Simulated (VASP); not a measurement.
Wanted: the native input for a VASP 6.6.1 run.

* Task: single point
* Functional: PBE
* Dispersion: D3(BJ)
* Potentials or basis: VASP PAW PBE potentials, release 64 (Ca_sv, O)
* Cutoff: 600 eV
* k mesh: 8 × 8 × 8
* Occupations: gaussian, width 0.02 eV
* Spin: no spin polarisation
* Dipole correction: no
* Further INCAR settings: ALGO = Normal; EDIFF = 1e-06; NBANDS = 15

The structure of CaO lies in POSCAR:

```
CaO
1.0
    0.0000000000      2.4385881510      2.4385881510
    2.4385881510      0.0000000000      2.4385881510
    2.4385881510      2.4385881510      0.0000000000
Ca O
1 1
Direct
    0.0000000000      0.0000000000      0.0000000000
    0.5000000000      0.5000000000      0.5000000000
```

One way to write it, as run:

INCAR

```
SYSTEM = CaO
ALGO = Normal ; EDIFF = 1E-6
ENCUT = 600 ; GGA = PE
GGA_COMPAT = .FALSE. ; ISIF = 2
ISMEAR = 0 ; IVDW = 12
LASPH = .TRUE. ; LCHARG = .FALSE.
LREAL = .FALSE. ; LWAVE = .FALSE.
NBANDS = 15 ; NELM = 120
PREC = Accurate ; SIGMA = 0.02
```

KPOINTS

```
k-points
0
G
  8 8 8
  0 0 0
```

Potentials or basis: VASP PAW PBE potentials, release 64 (Ca_sv, O).

Launch:

```console
$ cat potpaw_PBE.64/Ca_sv/POTCAR potpaw_PBE.64/O/POTCAR > POTCAR
$ mpirun -np 1 vasp_std > vasp.out
```

It gave:

| Quantity | Value |
| --- | --- |
| Pressure | -5.4 GPa |
| Band gap on the k mesh | 3.64 eV (least direct gap 4.03 eV) |
| Dispersion energy per atom | -0.260 eV |

Caveat: the cell stands under tension.

Wall time 22 s on 1 thread of Intel Xeon 8481C, on a shared host, peak memory 0.17 GiB.
